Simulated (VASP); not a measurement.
# BAs in VASP: notebook, part 2 of 2

VASP 6.6.1. The steps go on from the part before.

## (6) Single point, PBE

This run uses another cell than the first one, of 13.63 Å³/atom.

Input file INCAR:

```
PREC = Accurate ; ENCUT = 520
EDIFF = 1E-7 ; ISMEAR = 0
SIGMA = 0.05 ; LREAL = False
LASPH = True ; NELM = 100
ALGO = Normal ; ISIF = 2
LWAVE = False ; LCHARG = False
GGA = PE ; NBANDS = 11
NELECT = 7.75
```

Input file KPOINTS:

```
Automatic mesh
0
Gamma
  12 12 12
```

Input file POSCAR:

```
BAs
1.0
    0.0000000000      2.3885000000      2.3885000000
    2.3885000000      0.0000000000      2.3885000000
    2.3885000000      2.3885000000      0.0000000000
B As
1 1
Direct
    0.0000000000      0.0000000000      0.0000000000
    0.2500000000      0.2500000000      0.2500000000
```

Potentials or basis: VASP PAW PBE potentials, release 64 (B, As).

On the command line:

```
$ cat potpaw_PBE.64/B/POTCAR potpaw_PBE.64/As/POTCAR > POTCAR
$ mpirun -np 1 vasp_std > vasp.out
```

OUTCAR:

```text
PREC = Accurate
   ENCUT = 520
   EDIFF = 1E-7
   ISMEAR = 0
   LREAL = False
   LASPH = True
   NELM = 100
   ISIF = 2
   GGA = PE
   NELECT = 7.75

 ion  position               nearest neighbor table
   1  0.000  0.000  0.000-   2 2.07   2 2.07   2 2.07   2 2.07
   2  0.250  0.250  0.250-   1 2.07   1 2.07   1 2.07   1 2.07

  LATTYP: Found a face centered cubic cell.
 ALAT       =     4.7770000000

  Lattice vectors:

 A1 = (   0.0000000000,   2.3885000000,   2.3885000000)
 A2 = (   2.3885000000,   0.0000000000,   2.3885000000)
 A3 = (   2.3885000000,   2.3885000000,   0.0000000000)

Analysis of symmetry for initial positions (statically):
=====================================================================
 Subroutine PRICEL returns:
 Original cell was already a primitive cell.

 Routine SETGRP: Setting up the symmetry group for a
 face centered cubic supercell.

 Subroutine GETGRP returns: Found 24 space group operations
 (whereof 24 operations were pure point group operations)
 out of a pool of 48 trial point group operations.

The static configuration has the point symmetry T_d .

Analysis of symmetry for dynamics (positions and initial velocities):
=====================================================================
 Subroutine PRICEL returns:
 Original cell was already a primitive cell.

 Routine SETGRP: Setting up the symmetry group for a
 face centered cubic supercell.

 Subroutine GETGRP returns: Found 24 space group operations
 (whereof 24 operations were pure point group operations)
 out of a pool of 48 trial point group operations.

The dynamic configuration has the point symmetry T_d .

 Subroutine INISYM returns: Found 24 space group operations
 (whereof 24 operations are pure point group operations),
 and found     1 'primitive' translations

----------------------------------------------------------------------------------------

                                     Primitive cell

  volume of cell :      27.2525

  direct lattice vectors                    reciprocal lattice vectors
     0.000000000  2.388500000  2.388500000    -0.209336404  0.209336404  0.209336404
     2.388500000  0.000000000  2.388500000     0.209336404 -0.209336404  0.209336404
     2.388500000  2.388500000  0.000000000     0.209336404  0.209336404 -0.209336404

  length of vectors
     3.377849094  3.377849094  3.377849094     0.362581287  0.362581287  0.362581287

  position of ions in fractional coordinates (direct lattice)
     0.000000000  0.000000000  0.000000000
     0.250000000  0.250000000  0.250000000

  ion indices of the primitive-cell ions
   primitive index   ion index
                 1           1
                 2           2

----------------------------------------------------------------------------------------

 KPOINTS: Automatic mesh

Automatic generation of k-mesh.
 Grid dimensions read from file:
 generate k-points for:   12   12   12

 Generating k-lattice:

  Cartesian coordinates                     Fractional coordinates (reciprocal lattice)
    -0.017444700  0.017444700  0.017444700     0.083333333  0.000000000  0.000000000
     0.017444700 -0.017444700  0.017444700     0.000000000  0.083333333  0.000000000
     0.017444700  0.017444700 -0.017444700     0.000000000  0.000000000  0.083333333

  Length of vectors
[... 38 lines left out ...]
   number of dos      NEDOS =    301   number of ions     NIONS =      2
   total plane-waves  NPLWV =  21952
   dimension x,y,z NGX =    28 NGY =   28 NGZ =   28
   dimension x,y,z NGXF=    56 NGYF=   56 NGZF=   56
   ions per type =               1   1
   NGX,Y,Z   is equivalent  to a cutoff of  13.78, 13.78, 13.78 a.u.
   NGXF,Y,Z  is equivalent  to a cutoff of  27.56, 27.56, 27.56 a.u.
 SYSTEM =  unknown system
   PREC   = accura    normal or accurate (medium, high low for compatibility)
   ISTART =      0    job   : 0-new  1-cont  2-samecut
   ICHARG =      2    charge: 1-file 2-atom 10-const
   ISPIN  =      1    spin polarized calculation?
   LNONCOLLINEAR =      F non collinear calculations
   LSORBIT =      F    spin-orbit coupling
   LASPH  =      T    aspherical Exc in radial PAW
   ENCUT  =  520.0 eV  38.22 Ry    6.18 a.u.   6.28  6.28  6.28*2*pi/ulx,y,z
   NELM   =    100;   NELMIN=  2; NELMDL= -5     # of ELM steps
   EDIFF  = 0.1E-06   stopping-criterion for ELM
   LREAL  =      F    real-space projection
   EDIFFG = 0.1E-05   stopping-criterion for IOM
   NSW    =      0    number of steps for IOM
   IBRION =     -1    ionic relax: 0-MD 1-quasi-New 2-CG
   NFREE  =      0    steps in history (QN), initial steepest desc. (CG)
   ISIF   =      2    stress and relaxation
   ISYM   =      2    0-nonsym 1-usesym 2-fastsym
   POTIM  = 0.5000    time-step for ionic-motion
   TEBEG  =    0.0;   TEEND  =   0.0 temperature during run
   PSTRESS=    0.0 pullay stress
   NELECT =       7.7500    total number of electrons
   NUPDOWN=      -1.0000    fix difference up-down
   EMIN   =  10.00;   EMAX   =-10.00  energy-range for DOS
   EFERMI =   0.00;   METHOD = LEGACY
   ISMEAR =     0;   SIGMA  =   0.05  broadening in eV -4-tet -1-fermi 0-gaus
   EFERMI_NEDOS =   21; number of points for ismear=-14 and -15
   IALGO  =     38    algorithm
   IMIX   =      4    mixing-type and parameters
     AMIX     =   0.40;   BMIX     =  1.00
     AMIX_MAG =   1.60;   BMIX_MAG =  1.00
  volume/ion in A,a.u.               =      13.63        91.95
  Fermi-wavevector in a.u.,A,eV,Ry     =   1.076565  2.034412 15.769039  1.158992
  Thomas-Fermi vector in A             =   2.212453
   LORBIT       =      0    0 simple, 1 ext, 2 COOP (PROOUT), +10 PAW based schemes
   GGA     = PE    functional components
   LHFCALC =     F    Hartree Fock is set to
   AEXX    =    0.0000 exact exchange contribution
   IVDW    =     0    specifies the selected vdW correction
   LEPSILON=     F    determine dielectric tensor
   LRPA    =     F    only Hartree local field effects (RPA)
 non-spin polarized calculation
 Gauss-broadening in eV      SIGMA  =   0.05
  energy-cutoff  :      520.00
  volume of cell :       27.25
 maximum number of plane-waves:       754
 NGX is ok and might be reduce to    28
   NGX = 13   NGY = 13   NGZ = 13

 number of electron       7.7500000 magnetization

 Free energy of the ion-electron system (eV)
  ---------------------------------------------------
  ext. energy  EPLUGINS =         0.00000000
  ---------------------------------------------------
  free energy    TOTEN  =       -12.73467102 eV

  energy without entropy =      -12.73401164  energy(sigma->0) =      -12.73434133

 E-fermi :   4.9033     XC(G=0): -10.4756

 val. band max:        4.8752220665   @ k =  -0.0833   0.0833   0.0000
 cond. band min:       4.9293350164   @ k =   0.2500   0.0000   0.0000
 fundamental gap:      0.0541129499
 Fermi energy:         4.9032601381

 k-point     1 :       0.0000    0.0000    0.0000
  band No.  band energies     occupation
      1      -9.2639      2.00000
      2       6.0582      0.00000
      3       6.0582      0.00000
      4       6.0582      0.00000
      5       9.4227      0.00000
      6       9.4227      0.00000
      7       9.4227      0.00000
      8      10.7499      0.00000
      9      15.8918      0.00000
     10      19.1336      0.00000
     11      19.1336      0.00000
[... 309 lines left out ...]
 k-point    24 :      -0.4167    0.1667    0.0000
  band No.  band energies     occupation
      1      -6.1241      2.00000
      2      -2.2546      2.00000
      3       2.1634      2.00000
      4       3.7509      2.00000
      5       9.4046      0.00000
      6      11.6824      0.00000
      7      12.1921      0.00000
      8      15.3524      0.00000
      9      17.7739      0.00000
     10      19.0941      0.00000
     11      20.7403      0.00000

 [... further k-points ...]

------------------------ aborting loop because EDIFF is reached ----------------------------------------

  FORCE on cell =-STRESS in cart. coord.  units (eV):
  Direction    XX          YY          ZZ          XY          YZ          ZX
  --------------------------------------------------------------------------------------
  -------------------------------------------------------------------------------------
  Total       -2.0118572     -2.0118572     -2.0118572     -0.0000000     -0.0000000      0.0000000
  in kB     -118.2774628   -118.2774628   -118.2774628     -0.0000000     -0.0000000      0.0000000
  external PRESSURE =    -118.2774628 kB  Pullay stress =       0.0000000 kB

 VOLUME and BASIS-vectors are now :
 -----------------------------------------------------------------------------
  energy-cutoff  :      520.00
  volume of cell :       27.25
      direct lattice vectors                 reciprocal lattice vectors
     0.000000000  2.388500000  2.388500000    -0.209336404  0.209336404  0.209336404
     2.388500000  0.000000000  2.388500000     0.209336404 -0.209336404  0.209336404
     2.388500000  2.388500000  0.000000000     0.209336404  0.209336404 -0.209336404

 POSITION                                       TOTAL-FORCE (eV/Angst)
 -----------------------------------------------------------------------------------
      0.00000      0.00000      0.00000         0.000000      0.000000      0.000000
      1.19425      1.19425      1.19425        -0.000000     -0.000000     -0.000000
 -----------------------------------------------------------------------------------
    total drift:                               -0.000000     -0.000000     -0.000000

  FREE ENERGIE OF THE ION-ELECTRON SYSTEM (eV)
  ---------------------------------------------------
  free  energy   TOTEN  =       -12.7346710173 eV

  energy  without entropy=      -12.7340116436  energy(sigma->0) =      -12.73434133
```

OSZICAR:

```text
N       E                     dE             d eps       ncg     rms          rms(c)
DAV:   1     0.961178225085E+01    0.96118E+01   -0.31841E+03  1584   0.545E+02
DAV:   2    -0.125073991122E+02   -0.22119E+02   -0.21272E+02  2118   0.102E+02
DAV:   3    -0.131569993453E+02   -0.64960E+00   -0.64722E+00  1948   0.158E+01
DAV:   4    -0.131587416197E+02   -0.17423E-02   -0.17422E-02  1759   0.938E-01
DAV:   5    -0.131587441610E+02   -0.25413E-05   -0.25420E-05  1904   0.386E-02    0.458E+00
DAV:   6    -0.127844171844E+02    0.37433E+00   -0.11193E+00  1664   0.422E+00    0.224E+00
DAV:   7    -0.127387379231E+02    0.45679E-01   -0.18763E-01  1809   0.203E+00    0.862E-01
DAV:   8    -0.127343734768E+02    0.43644E-02   -0.13685E-02  1773   0.683E-01    0.864E-02
DAV:   9    -0.127345949352E+02   -0.22146E-03   -0.94038E-04  1845   0.165E-01    0.390E-02
DAV:  10    -0.127346633788E+02   -0.68444E-04   -0.11026E-04  1677   0.607E-02    0.749E-03
DAV:  11    -0.127346707512E+02   -0.73724E-05   -0.65961E-06  1889   0.180E-02    0.696E-03
DAV:  12    -0.127346709605E+02   -0.20930E-06   -0.10959E-06  1677   0.647E-03    0.237E-03
DAV:  13    -0.127346710173E+02   -0.56797E-07   -0.31597E-08  1301   0.117E-03
   1 F= -.12734671E+02 E0= -.12734341E+02  d E =-.659374E-03
```

stdout:

```text
POSCAR found type information on POSCAR B As
 POSCAR found :  2 types and       2 ions
 scaLAPACK will be used
 LDA part: xc-table for (Slater+PW92), standard interpolation
 POSCAR, INCAR and KPOINTS ok, starting setup
 FFT: planning ... GRIDC
 FFT: planning ... GRID_SOFT
 FFT: planning ... GRID
 WAVECAR not read
 entering main loop
 the old and the new charge density differ
 old charge density:     8.00000 new    7.75000
    0.458E+00
```

Wall time 31 s (1 thread of Intel Xeon 8259CL, shared host); peak memory 0.17 GiB.

Results:

| Quantity | Value |
| --- | --- |
| Free energy | -12.7347 eV |

Levels at points of the mesh, in eV from the Fermi level:
```
           k point  band 1  band 2  band 3  band 4  band 5  band 6  band 7  band 8
(0.00, 0.00, 0.00)  -14.17    1.15    1.15    1.15    4.52    4.52    4.52    5.85
(0.50, 0.00, 0.00)  -11.32   -7.54   -0.64   -0.64    3.91    6.05    6.05   10.21
(0.50, 0.50, 0.00)  -10.01   -7.32   -2.87   -2.87    2.75    2.76   12.53   12.53
```

Caveat: the cell carries a net charge on a neutralising background, which shifts energy and pressure; the cell is charged against a uniform background, so pressure and absolute levels hang on convention.

## (7) Single point, PBE

This run uses another cell than the first one, of 13.63 Å³/atom.

Input file INCAR:

```
PREC = Accurate
ENCUT = 520
EDIFF = 1E-6
ISMEAR = 0
SIGMA = 0.05
LREAL = F
LASPH = T
NELM = 80
ALGO = Normal
ISIF = 2
LWAVE = F
LCHARG = F
GGA = PE
NBANDS = 11
```

KPOINTS is that of step 6.

Changes to POSCAR since step 6:

```diff
@@ -9,2 +9,2 @@
     0.0000000000      0.0000000000      0.0000000000
-    0.2500000000      0.2500000000      0.2500000000
+    0.2247107003      0.2798362562      0.2374119466
```

On the command line:

```
$ cat potpaw_PBE.64/B/POTCAR potpaw_PBE.64/As/POTCAR > POTCAR
$ mpirun -np 1 vasp_std > vasp.out
```

Wall time 4.2 min (1 thread of Intel Xeon 8259CL, shared host); peak memory 0.4 GiB.

Results (log left out):

```
Free energy            : -11.3208 eV
Pressure               : 4.1 GPa
Largest force          : 1.743 eV/Å
Band gap on the k mesh : 0.41 eV (least direct gap 2.08 eV)
```

Forces on the atoms (eV/Å):
```
B    0.746 -1.533  0.364
As  -0.746  1.533 -0.364
```

Stress tensor (GPa, compression positive):
```
 4.26 -1.09  4.18
-1.09  3.66 -2.05
 4.18 -2.05  4.41
```

Levels at points of the mesh, in eV from the valence-band top:
| k point | band 2 | band 3 | band 4 | band 5 | band 6 | band 7 |
| --- | --- | --- | --- | --- | --- | --- |
| (0.00, 0.00, 0.00) | -1.40 | -0.59 | 0.00 | 2.09 | 2.50 | 3.18 |
| (0.50, 0.00, 0.00) | -9.20 | -2.90 | -2.21 | 1.89 | 3.49 | 4.45 |
| (0.00, 0.50, 0.00) | -9.79 | -2.67 | -2.19 | 2.14 | 3.90 | 4.65 |
| (0.00, 0.00, 0.50) | -9.33 | -2.96 | -2.07 | 1.92 | 3.42 | 4.66 |
| (0.50, 0.50, 0.50) | -9.55 | -2.89 | -2.03 | 2.01 | 3.50 | 4.81 |
| (0.50, 0.50, 0.00) | -9.23 | -4.73 | -4.73 | 0.66 | 0.79 | 10.67 |
| (0.00, 0.50, 0.50) | -9.22 | -4.82 | -4.66 | 0.59 | 0.86 | 10.60 |
| (0.50, 0.00, 0.50) | -9.17 | -4.96 | -4.58 | 0.47 | 1.03 | 10.44 |

Caveat: the cell stands under pressure; forces of over 1 eV/Å act on the atoms, so gaps and moduli don't describe the material at rest.

## (8) Overview

```tsv
cell	gap on the mesh (eV)	pressure (GPa)
a = 3.309 Å, angles 60.0°, 2 atoms, atomic positions A	1.11	13.6
a = 3.378 Å, angles 60.0°, 2 atoms, atomic positions A	1.18	3.4
a = 3.378 Å, angles 60.0°, 2 atoms, atomic positions B	0.41	4.1
```

Alike in all rows: task single point; level PBE; potentials or basis VASP PAW PBE potentials, release 64 (B, As); no spin polarisation; k mesh 12 × 12 × 12; cutoff (eV) 520; smearing gaussian 0.05 eV.

Caveats: the cell stands under pressure; forces of over 1 eV/Å act on the atoms, so gaps and moduli don't describe the material at rest (at least some runs).

Total energies depend on the potentials used, so only differences within one code and one set of settings carry meaning.
